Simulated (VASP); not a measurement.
Fe, 2 atoms in the cell. Symmetry: P4/nmm, No. 129, tetragonal system. Conventional cell: a = 2.830 Å, b = 2.830 Å, c = 2.830 Å, α = 90.00°, β = 90.00°, γ = 90.00°. Fe (site symmetry 4mm) has 14 Fe at 2.43 to 2.83 Å within 3.2 Å. 

```yaml
Program: VASP 6.6.1
Task: single point
Functional: PBE
Potentials_or_basis: VASP PAW PBE potentials, release 64 (Fe)
Cutoff: 600 eV
k_mesh: 6 × 6 × 6
Occupations: fermi-dirac, width 0.1 eV
Spin: collinear spin, ferromagnetic start
Starting_moments: "[2.2, 2.2] μB"
Dipole_correction: no
Further_INCAR_settings: ALGO = Normal; EDIFF = 1e-06; NBANDS = 19
```

Potentials or basis: VASP PAW PBE potentials, release 64 (Fe).

The run is started by

```sh
$ cat potpaw_PBE.64/Fe/POTCAR > POTCAR
$ mpirun -np 1 vasp_std > vasp.out
```

Hardware: 1 thread of Intel Xeon 8481C, on a shared host.

Problem. Estimate the wall time of this run.

Solution. Run time: 24 s on 1 thread of Intel Xeon 8481C, with other jobs on the host, peak memory 0.17 GiB. Counts: scf iterations 14, k points 40.
